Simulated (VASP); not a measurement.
# SiC (P6_3mc) in VASP: single point with PBE

Aim: the single point of SiC with PBE.

All numbers are computed with VASP 6.6.1; they aren't measurements. Logs are shortened: lines on timing, memory, paths and dates and some standing lists are left out, and cuts for length are marked.

### Step 1. The cell of the first run

The structure is hexagonal, space group P6_3mc (No. 186). Conventional cell: a = 3.094 Å, b = 3.094 Å, c = 10.129 Å, α = 90.00°, β = 90.00°, γ = 120.00°. Si (site symmetry 3m) has 4 C at 1.90 Å within 2.5 Å. Within 2.5 Å of Si (site symmetry 3m) lie 4 C at 1.89 to 1.90 Å. C (site symmetry 3m) has 4 Si at 1.89 to 1.90 Å within 2.5 Å. C (site symmetry 3m) has 4 Si at 1.90 Å within 2.5 Å.

### Step 2. Single point, PBE

Contents of INCAR:

```
ALGO = Normal
EDIFF = 1E-6
ENCUT = 600
GGA = PE
GGA_COMPAT = F
ISIF = 2
ISMEAR = 0
LASPH = T
LCHARG = T
LELF = T
LREAL = F
LVHAR = T
LWAVE = F
NBANDS = 26
NELM = 120
PREC = Accurate
SIGMA = 0.01
```

Contents of KPOINTS:

```
k-points
0
Gamma
  10 10 3
```

Contents of POSCAR:

```
SiC
1.0
    3.0939615128      0.0000000290      0.0000000000
   -1.5469807815      2.6794492539      0.0000000000
    0.0000000000      0.0000000000     10.1287833594
Si C
4 4
Direct
    0.6666666671      0.3333333334      0.9378448601
    0.3333333337      0.6666666671      0.4378448600
    0.0000000000      0.0000000000      0.6879001300
    0.0000000000      0.0000000000      0.1879001300
    0.6666666671      0.3333333334      0.7498071200
    0.3333333337      0.6666666671      0.2498071200
    0.0000000000      0.0000000000      0.5004468900
    0.0000000000      0.0000000000      0.0004468900
```

Potentials or basis: VASP PAW PBE potentials, release 64 (Si, C).

Command:

```console
> cat potpaw_PBE.64/Si/POTCAR potpaw_PBE.64/C/POTCAR > POTCAR
> mpirun -np 1 vasp_std > vasp.out
```

OUTCAR:

```text
EDIFF = 1E-6
   ENCUT = 600
   GGA = PE
   ISIF = 2
   ISMEAR = 0
   LASPH = T
   LREAL = F
   NELM = 120
   PREC = Accurate

 ion  position               nearest neighbor table
   1  0.667  0.333  0.938-   8 1.90   8 1.90   8 1.90   5 1.90   3 3.10   3 3.10   3 3.10   4 3.10
                             4 3.10   4 3.10
   2  0.333  0.667  0.438-   7 1.90   7 1.90   7 1.90   6 1.90   4 3.10   4 3.10   4 3.10   3 3.10
                             3 3.10   3 3.10
   3  0.000  0.000  0.688-   5 1.89   5 1.89   5 1.89   7 1.90   1 3.10   1 3.10   1 3.10   2 3.10
                             2 3.10   2 3.10
   4  0.000  0.000  0.188-   6 1.89   6 1.89   6 1.89   8 1.90   2 3.10   2 3.10   2 3.10   1 3.10
                             1 3.10   1 3.10
   5  0.667  0.333  0.750-   3 1.89   3 1.89   3 1.89   1 1.90
   6  0.333  0.667  0.250-   4 1.89   4 1.89   4 1.89   2 1.90
   7  0.000  0.000  0.500-   2 1.90   2 1.90   2 1.90   3 1.90
   8  0.000  0.000  0.000-   1 1.90   1 1.90   1 1.90   4 1.90

  LATTYP: Found a hexagonal cell.
 ALAT       =     3.0939615128
 C/A-ratio  =     3.2737263594

  Lattice vectors:

 A1 = (   3.0939615128,   0.0000000290,   0.0000000000)
 A2 = (  -1.5469807815,   2.6794492539,   0.0000000000)
 A3 = (   0.0000000000,   0.0000000000,  10.1287833594)

Analysis of symmetry for initial positions (statically):
=====================================================================
 Subroutine PRICEL returns:
 Original cell was already a primitive cell.

 Routine SETGRP: Setting up the symmetry group for a
 hexagonal supercell.

 Subroutine GETGRP returns: Found 12 space group operations
 (whereof  6 operations were pure point group operations)
 out of a pool of 24 trial point group operations.

The static configuration has the point symmetry C_3v.
 The point group associated with its full space group is C_6v.

Analysis of symmetry for dynamics (positions and initial velocities):
=====================================================================
 Subroutine PRICEL returns:
 Original cell was already a primitive cell.

 Routine SETGRP: Setting up the symmetry group for a
 hexagonal supercell.

 Subroutine GETGRP returns: Found 12 space group operations
 (whereof  6 operations were pure point group operations)
 out of a pool of 24 trial point group operations.

The dynamic configuration has the point symmetry C_3v.
 The point group associated with its full space group is C_6v.

 Subroutine INISYM returns: Found 12 space group operations
 (whereof  6 operations are pure point group operations),
 and found     1 'primitive' translations

----------------------------------------------------------------------------------------

                                     Primitive cell

  volume of cell :      83.9688

  direct lattice vectors                    reciprocal lattice vectors
     3.093961513  0.000000029  0.000000000     0.323210224  0.186605514  0.000000000
    -1.546980782  2.679449254  0.000000000    -0.000000003  0.373211022  0.000000000
     0.000000000  0.000000000 10.128783359     0.000000000  0.000000000  0.098728541

  length of vectors
     3.093961513  3.093961513 10.128783359     0.373211022  0.373211022  0.098728541

  position of ions in fractional coordinates (direct lattice)
     0.666666667  0.333333333  0.937844860
     0.333333334  0.666666667  0.437844860
     0.000000000  0.000000000  0.687900130
     0.000000000  0.000000000  0.187900130
     0.666666667  0.333333333  0.749807120
     0.333333334  0.666666667  0.249807120
     0.000000000  0.000000000  0.500446890
     0.000000000  0.000000000  0.000446890

  ion indices of the primitive-cell ions
   primitive index   ion index
                 1           1
                 2           2
                 3           3
                 4           4
                 5           5
                 6           6
                 7           7
                 8           8

----------------------------------------------------------------------------------------

 KPOINTS: k-points

Automatic generation of k-mesh.
 Grid dimensions read from file:
 generate k-points for:   10   10    3

 Generating k-lattice:

  Cartesian coordinates                     Fractional coordinates (reciprocal lattice)
     0.032321022  0.018660551  0.000000000     0.100000000  0.000000000  0.000000000
    -0.000000000  0.037321102  0.000000000     0.000000000  0.100000000  0.000000000
     0.000000000  0.000000000  0.032909514     0.000000000  0.000000000  0.333333333

  Length of vectors
     0.037321102  0.037321102  0.032909514

  Shift w.r.t. Gamma in fractional coordinates (k-lattice)
     0.000000000  0.000000000  0.000000000

 Subroutine IBZKPT returns following result:
 ===========================================

 Found     28 irreducible k-points:

 Following reciprocal coordinates:
            Coordinates               Weight
  0.000000  0.000000  0.000000      1.000000
  0.100000 -0.000000  0.000000      6.000000
  0.200000 -0.000000  0.000000      6.000000
  0.300000  0.000000  0.000000      6.000000
  0.400000 -0.000000  0.000000      6.000000
  0.500000  0.000000  0.000000      3.000000
[... 16 lines left out ...]
  0.300000  0.100000  0.333333     24.000000
  0.400000  0.100000  0.333333     24.000000
 [... further k-points ...]
   k-points           NKPTS =     28   k-points in BZ     NKDIM =     28   number of bands    NBANDS=     26
   number of dos      NEDOS =    301   number of ions     NIONS =      8
   total plane-waves  NPLWV =  65856
   dimension x,y,z NGX =    28 NGY =   28 NGZ =   84
   dimension x,y,z NGXF=    56 NGYF=   56 NGZF=  168
   ions per type =               4   4
   NGX,Y,Z   is equivalent  to a cutoff of  15.05, 15.05, 13.79 a.u.
   NGXF,Y,Z  is equivalent  to a cutoff of  30.09, 30.09, 27.57 a.u.
 SYSTEM =  unknown system
   PREC   = accura    normal or accurate (medium, high low for compatibility)
   ISTART =      0    job   : 0-new  1-cont  2-samecut
   ICHARG =      2    charge: 1-file 2-atom 10-const
   ISPIN  =      1    spin polarized calculation?
   LNONCOLLINEAR =      F non collinear calculations
   LSORBIT =      F    spin-orbit coupling
   LASPH  =      T    aspherical Exc in radial PAW
   ENCUT  =  600.0 eV  44.10 Ry    6.64 a.u.   6.18  6.18 20.23*2*pi/ulx,y,z
   NELM   =    120;   NELMIN=  2; NELMDL= -5     # of ELM steps
   EDIFF  = 0.1E-05   stopping-criterion for ELM
   LREAL  =      F    real-space projection
   EDIFFG = 0.1E-04   stopping-criterion for IOM
   NSW    =      0    number of steps for IOM
   IBRION =     -1    ionic relax: 0-MD 1-quasi-New 2-CG
   NFREE  =      0    steps in history (QN), initial steepest desc. (CG)
   ISIF   =      2    stress and relaxation
   ISYM   =      2    0-nonsym 1-usesym 2-fastsym
   POTIM  = 0.5000    time-step for ionic-motion
   TEBEG  =    0.0;   TEEND  =   0.0 temperature during run
   PSTRESS=    0.0 pullay stress
   NELECT =      32.0000    total number of electrons
   NUPDOWN=      -1.0000    fix difference up-down
   EMIN   =  10.00;   EMAX   =-10.00  energy-range for DOS
   EFERMI =   0.00;   METHOD = LEGACY
   ISMEAR =     0;   SIGMA  =   0.01  broadening in eV -4-tet -1-fermi 0-gaus
   EFERMI_NEDOS =   21; number of points for ismear=-14 and -15
   IALGO  =     38    algorithm
   IMIX   =      4    mixing-type and parameters
     AMIX     =   0.40;   BMIX     =  1.00
     AMIX_MAG =   1.60;   BMIX_MAG =  1.00
  volume/ion in A,a.u.               =      10.50        70.83
  Fermi-wavevector in a.u.,A,eV,Ry     =   1.186913  2.242940 19.167379  1.408763
  Thomas-Fermi vector in A             =   2.323076
   LORBIT       =      0    0 simple, 1 ext, 2 COOP (PROOUT), +10 PAW based schemes
   GGA     = PE    functional components
   LHFCALC =     F    Hartree Fock is set to
   AEXX    =    0.0000 exact exchange contribution
   IVDW    =     0    specifies the selected vdW correction
   LEPSILON=     F    determine dielectric tensor
   LRPA    =     F    only Hartree local field effects (RPA)
 non-spin polarized calculation
 Gauss-broadening in eV      SIGMA  =   0.01
  energy-cutoff  :      600.00
  volume of cell :       83.97
 maximum number of plane-waves:      2824
 NGX is ok and might be reduce to    28

 number of electron      32.0000000 magnetization

 Free energy of the ion-electron system (eV)
  ---------------------------------------------------
  ext. energy  EPLUGINS =         0.00000000
  ---------------------------------------------------
  free energy    TOTEN  =       -60.25425526 eV

  energy without entropy =      -60.25425526  energy(sigma->0) =      -60.25425526

 E-fermi :   8.0795     XC(G=0): -11.2904

 val. band max:        8.0118752210   @ k =   0.0000   0.0000   0.0000
 cond. band min:      10.2352474522   @ k =   0.5000   0.0000   0.0000
 fundamental gap:      2.2233722312
 Fermi energy:         8.0794740669

 k-point     1 :       0.0000    0.0000    0.0000
  band No.  band energies     occupation
      1      -7.3547      2.00000
      2      -6.1914      2.00000
      3      -6.1556      2.00000
      4      -3.8422      2.00000
      5      -0.5163      2.00000
      6       3.6593      2.00000
[... 18 lines left out ...]
     25      15.3023      0.00000
     26      15.9875      0.00000

 k-point     2 :       0.1000   -0.0000    0.0000
  band No.  band energies     occupation
      1      -7.1831      2.00000
      2      -6.0257      2.00000
      3      -5.9891      2.00000
      4      -3.6977      2.00000
      5      -0.3602      2.00000
      6       3.7058      2.00000
[... 18 lines left out ...]
     25      15.5230      0.00000
[... 608 lines left out ...]
     25      16.2161      0.00000
     26      17.2060      0.00000

 k-point    24 :       0.4000    0.1000    0.3333
  band No.  band energies     occupation
      1      -4.0652      2.00000
      2      -3.7806      2.00000
      3      -2.8921      2.00000
      4      -2.5252      2.00000
      5      -0.0588      2.00000
      6       0.2825      2.00000
[... 18 lines left out ...]
     25      15.8795      0.00000
     26      16.7826      0.00000

 [... further k-points ...]

------------------------ aborting loop because EDIFF is reached ----------------------------------------

  FORCE on cell =-STRESS in cart. coord.  units (eV):
  Direction    XX          YY          ZZ          XY          YZ          ZX
  --------------------------------------------------------------------------------------
  -------------------------------------------------------------------------------------
  Total       -0.0801127     -0.0801127     -0.0772361     -0.0000000     -0.0000000      0.0000000
  in kB       -1.5286007     -1.5286007     -1.4737132     -0.0000000     -0.0000000      0.0000000
  external PRESSURE =      -1.5103048 kB  Pullay stress =       0.0000000 kB

 VOLUME and BASIS-vectors are now :
 -----------------------------------------------------------------------------
  energy-cutoff  :      600.00
  volume of cell :       83.97
      direct lattice vectors                 reciprocal lattice vectors
     3.093961513  0.000000029  0.000000000     0.323210224  0.186605514  0.000000000
    -1.546980782  2.679449254  0.000000000    -0.000000003  0.373211022  0.000000000
     0.000000000  0.000000000 10.128783359     0.000000000  0.000000000  0.098728541

 POSITION                                       TOTAL-FORCE (eV/Angst)
 -----------------------------------------------------------------------------------
      1.54698      0.89315      9.49923        -0.000000      0.000000      0.001027
     -0.00000      1.78630      4.43484         0.000000     -0.000000      0.001027
      0.00000      0.00000      6.96759         0.000000      0.000000     -0.001203
      0.00000      0.00000      1.90320         0.000000     -0.000000     -0.001203
      1.54698      0.89315      7.59463        -0.000000      0.000000     -0.000118
     -0.00000      1.78630      2.53024        -0.000000     -0.000000     -0.000118
      0.00000      0.00000      5.06892        -0.000000     -0.000000      0.000295
      0.00000      0.00000      0.00453         0.000000     -0.000000      0.000295
 -----------------------------------------------------------------------------------
    total drift:                               -0.000001     -0.000000     -0.000950

  FREE ENERGIE OF THE ION-ELECTRON SYSTEM (eV)
  ---------------------------------------------------
  free  energy   TOTEN  =       -60.2542552605 eV

  energy  without entropy=      -60.2542552605  energy(sigma->0) =      -60.25425526
```

Wall time 75 s (1 thread of Intel Xeon (Emerald Rapids), shared host); peak memory 0.25 GiB.

What came out:

```yaml
Free_energy: -60.2543 eV
Pressure: -0.2 GPa
Band_gap_on_the_k_mesh: 2.22 eV (least direct gap 3.34 eV)
```

A k mesh can miss the band edges.
